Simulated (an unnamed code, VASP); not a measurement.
Co in VASP and in the unnamed code

File INCAR:

```
SYSTEM = Co
PREC = Accurate
ENCUT = 520
EDIFF = 1E-6
ISMEAR = 0
SIGMA = 0.2
LREAL = .False.
LASPH = .True.
NELM = 150
ALGO = Normal
ISIF = 2
LWAVE = .False.
LCHARG = .False.
ISPIN = 2
MAGMOM = 1.69 1.69
LORBIT = 11
LMAXMIX = 4
GGA = PE
NBANDS = 20
```

The input KPOINTS:

```
Automatic mesh
0
Gamma
  14 14 8
  0 0 0
```

The input POSCAR:

```
Co
1.0
    2.4935221926      0.0000000000      0.0000000000
   -1.2467610963      2.1594535637      0.0000000000
    0.0000000000      0.0000000000      4.0277844638
Co
2
Direct
    0.3333333333      0.6666666667      0.2500000000
    0.6666666667      0.3333333333      0.7500000000
```

Input for the unnamed code:

```yaml
crystal:
  lattice:
    - [2.4935221926, 0.0, 0.0]
    - [-1.2467610963, 2.1594535637, 0.0]
    - [0.0, 0.0, 4.0277844638]
  atoms:
    - { symbol: Co, position: [0.3333333333, 0.6666666667, 0.25], spin: 1.69 }
    - { symbol: Co, position: [0.6666666667, 0.3333333333, 0.75], spin: 1.69 }
hamiltonian:
  xc: pbe
  pseudopotentials:
    kind: paw
    paw:
      Co: "pseudopotentials/Co.paw"
basis:
  ecutwfc: 420
  fft_grid_basis: typed
kpoints:
  mp_grid: { grid: [14, 14, 8], shift: [0, 0, 0] }
magnetization:
  spin_polarized: true
scf:
  occupations: { method: gaussian, width: 0.2 }
  lower_state_search: "off"
output:
  stress: true
```

Alike in both runs: task single point; functional PBE; k mesh 14 × 14 × 8; occupations gaussian, width 0.2 eV; collinear spin.

|  | VASP | unnamed code |
| --- | --- | --- |
| version | VASP 6.6.1 | unnamed code |
| potentials or method | VASP PAW PBE potentials, release 64 (Co) | plane waves (420 eV) with PAW, scalar-relativistic |
| plane-wave cutoff (eV) | 520 | 420 |
| valence electrons in the cell | 18 | 34 |

The unnamed code gave:

| Item | Value |
| --- | --- |
| pressure (GPa) | 0.2 |
| traceless stress, the component that is largest in VASP (GPa) | 0.20 |
| net moment per atom (μB) | 1.60 |
| size of the moment on the site where the two differ most (μB) | 1.67 |

What did VASP give for the same quantities?

Pressure (GPa): -0.6; traceless stress, the component that is largest in VASP (GPa): 0.13; net moment per atom (μB): 1.59; size of the moment on the site where the two differ most (μB): 1.61.

Site moments also hang on the region over which each program counts them. With one functional, cell and mesh, what is left measures potentials, basis and numerics. VASP's potentials hold 18 valence electrons a cell and the unnamed code's 34, so a difference there can come from the potentials and not from the codes.

How long it took:

|  | VASP | unnamed code |
| --- | --- | --- |
| wall time | not given | 16 s |
| run on | 1 core | 1 thread |
| processor | Intel Xeon 6975P-C (Granite Rapids) | Intel Xeon Platinum 8259CL (Skylake/Cascade Lake) |
| launch command | `mpirun -np 1 vasp_std > vasp.out` | `dft run input.yaml --threads 1 --pin off --max-ram 3584MiB --backend cpu --events-out ev --progress --plain --runs-dir out` |

Each run was timed once on a host shared with other jobs, which can slow it. A run may also have computed things that aren't shown. The unnamed code was a development build. These times show the scale of the cost.
